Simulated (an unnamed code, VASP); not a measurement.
**Two plane-wave programs on Al3B2N**

File INCAR:

```
PREC = Accurate
ENCUT = 520
EDIFF = 1E-7
ISMEAR = 0
SIGMA = 0.1
LREAL = False
LASPH = True
NELM = 150
ALGO = Normal
ISIF = 2
LWAVE = False
LCHARG = False
ISPIN = 2
MAGMOM = 0 0 0 0 0 1
LORBIT = 11
GGA = PE
NBANDS = 23
```

The input KPOINTS:

```
Automatic mesh
0
Gamma
  4 4 6
```

Contents of POSCAR:

```
Al3B2N
1.0
    2.7305174500     -4.1638298700      0.0000000000
    2.7305174500      4.1638298700      0.0000000000
    0.0000000000      0.0000000000      2.7179483800
Al B N
3 2 1
Direct
    0.0000000000      0.0000000000      0.0000000000
    0.5000000000      0.0000000000      0.5000000000
    0.0000000000      0.5000000000      0.5000000000
    0.2156325000      0.7843675000      0.0000000000
    0.7843675000      0.2156325000      0.0000000000
    0.5000000000      0.5000000000      0.0000000000
```

Input for the unnamed code:

```yaml
crystal:
  lattice:
    - [2.73051745, -4.16382987, 0.0]
    - [2.73051745, 4.16382987, 0.0]
    - [0.0, 0.0, 2.71794838]
  atoms:
    - { symbol: Al, position: [0.0, 0.0, 0.0] }
    - { symbol: Al, position: [0.5, 0.0, 0.5] }
    - { symbol: Al, position: [0.0, 0.5, 0.5] }
    - { symbol: B, position: [0.2156325, 0.7843675, 0.0] }
    - { symbol: B, position: [0.7843675, 0.2156325, 0.0] }
    - { symbol: "N", position: [0.5, 0.5, 0.0], spin: 1.0 }
basis:
  ecutwfc: 420
kpoints:
  mp_grid: { grid: [4, 4, 6] }
hamiltonian:
  xc: pbe
scf:
  occupations: { method: gaussian, width: 0.1 }
  lower_state_search: "off"
output:
  forces: true
  stress: true
  eigenvalues: true
  populations: true
magnetization:
  spin_polarized: true
```

Change from the starting cell: species swapped into the NaH2Pd3 type (Cmmm, No. 65).

Alike in both runs: task single point; functional PBE; k mesh 4 × 4 × 6; occupations gaussian, width 0.1 eV; collinear spin.

|  | VASP | unnamed code |
| --- | --- | --- |
| version | VASP 6.6.1 | unnamed code |
| potentials or method | VASP PAW PBE potentials, release 64 (Al, B, N) | scalar-relativistic, plane waves, PAW |
| plane-wave cutoff (eV) | 520 | 420 |
| valence electrons in the cell | 20 | 20 |

VASP gave:

```
gap on the k mesh at the Fermi level (eV) : none
rms of the force components (eV/Å)        : 1.193
net moment per atom (μB)                  : 0.00
```

**Question.** What did the unnamed code give for the same quantities?

**Answer.** gap on the k mesh at the Fermi level (eV): none; rms of the force components (eV/Å): 1.185; net moment per atom (μB): 0.00.

Atom by atom the forces differ by 0.008 eV/Å (rms over components). A gap of «none» marks a metal or a gap that the smearing closes. The unnamed code's warnings: seeded moment not kept.

The k mesh is coarse, so the values compare programs but aren't converged.

How long it took:

|  | unnamed code | VASP |
| --- | --- | --- |
| wall time | 10 s | not given |
| run on | 1 thread | 1 core |
| processor | Arm Neoverse V2 | AMD EPYC 9R45 (Zen 5) |
| launch command | `dft run input.yaml --threads 1 --pin off --max-ram 2560MiB --backend cpu --events-out ev --progress --plain --runs-dir out` | `mpirun -np 1 vasp_std > vasp.out` |

Each time is that of a single run on a host shared with other jobs, which can slow it. A run may also have computed things that aren't shown. The unnamed code was a development build. These times show the scale of the cost.
